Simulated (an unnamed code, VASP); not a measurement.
This is a calculation of FeO for VASP 6.6.1.

INCAR

```
SYSTEM = FeO
PREC = Accurate
ENCUT = 600
EDIFF = 1E-6
ISMEAR = -1
SIGMA = 0.05
LREAL = .FALSE.
LASPH = .TRUE.
NELM = 150
ALGO = Normal
ISIF = 3
LWAVE = .FALSE.
LCHARG = .FALSE.
ISPIN = 2
MAGMOM = 3 0
LORBIT = 11
LMAXMIX = 4
GGA = PE
IVDW = 12
IBRION = 2
NSW = 60
EDIFFG = -0.01
```

Contents of KPOINTS:

```
Automatic mesh
0
G
  11 11 11
  0 0 0
```

Contents of POSCAR:

```
FeO
1.0
    0.0000000000      2.1554000000      2.1554000000
    2.1554000000      0.0000000000      2.1554000000
    2.1554000000      2.1554000000      0.0000000000
Fe O
1 1
Direct
    0.0000000000      0.0000000000      0.0000000000
    0.5000000000      0.5000000000      0.5000000000
```

Potentials or basis: VASP PAW PBE potentials, release 64 (Fe, O).

The run is started by

```sh
$ cat potpaw_PBE.64/Fe/POTCAR potpaw_PBE.64/O/POTCAR > POTCAR
$ mpirun -np 1 vasp_std > vasp.out
```

Problem. Set up the same calculation for the unnamed code. Potentials there: unnamed-code PAW.

Solution. As run (the cutoff follows the program's own potentials):

File input.yaml:

```yaml
crystal:
  lattice:
    - [0.0, 2.1554, 2.1554]
    - [2.1554, 0.0, 2.1554]
    - [2.1554, 2.1554, 0.0]
  atoms:
    - { symbol: Fe, position: [0.0, 0.0, 0.0], spin: 3.0 }
    - { symbol: O, position: [0.5, 0.5, 0.5] }
hamiltonian:
  xc: pbe
  pseudopotentials: { kind: paw }
  dispersion: d3bj
magnetization:
  spin_polarized: true
kpoints:
  mp_grid: { grid: [11, 11, 11] }
scf:
  occupations: { method: fermi_dirac, width: 0.05 }
output:
  forces: true
  stress: true
relax:
  f_tol: 0.01
  max_steps: 40
  cell: { stress_tol: 0.05 }
```

Potentials or basis: unnamed-code PAW.

The run is started by

```bash
$ dft run input.yaml --threads 2 --pin off --max-ram 5120MiB --backend cpu --events-out ev --progress --plain --runs-dir out
```

Both were run:

|  | VASP | unnamed code | unnamed code less VASP |
| --- | --- | --- | --- |
| net moment per atom (μB) | 2.00 | 2.00 | 0.000 |
| size of the moment on the site where the two differ most (μB) | 3.62 | 3.44 | -0.176 |
| relaxed volume (Å³/atom) | 9.82 | 9.83 | +0.003 |
| relaxed length of the cell vector where the two differ most (Å) | 3.029 | 3.029 | +0.0003 |

Site moments also hang on the region over which each program counts them. VASP's potentials hold 14 valence electrons a cell and the unnamed code's 22, so a difference there can come from the potentials and not from the codes.

Noted on the unnamed code's run: the plane-wave basis is chosen anew once the cell has moved, so the energies of steps on either side of that aren't comparable.

Run times:

|  | VASP | unnamed code |
| --- | --- | --- |
| wall time | not given | 6.6 s |
| run on | 1 core | 2 threads |
| processor | Intel Xeon 8259CL | Arm Neoverse V2 |
| launch command | `mpirun -np 1 vasp_std > vasp.out` | `dft run input.yaml --threads 2 --pin off --max-ram 5120MiB --backend cpu --events-out ev --progress --plain --runs-dir out` |

Each run was timed once on a shared host, so it is rough. The unnamed code's time covers its whole relaxation, of 6 steps. The unnamed code was a development build. These times show the scale of the cost.
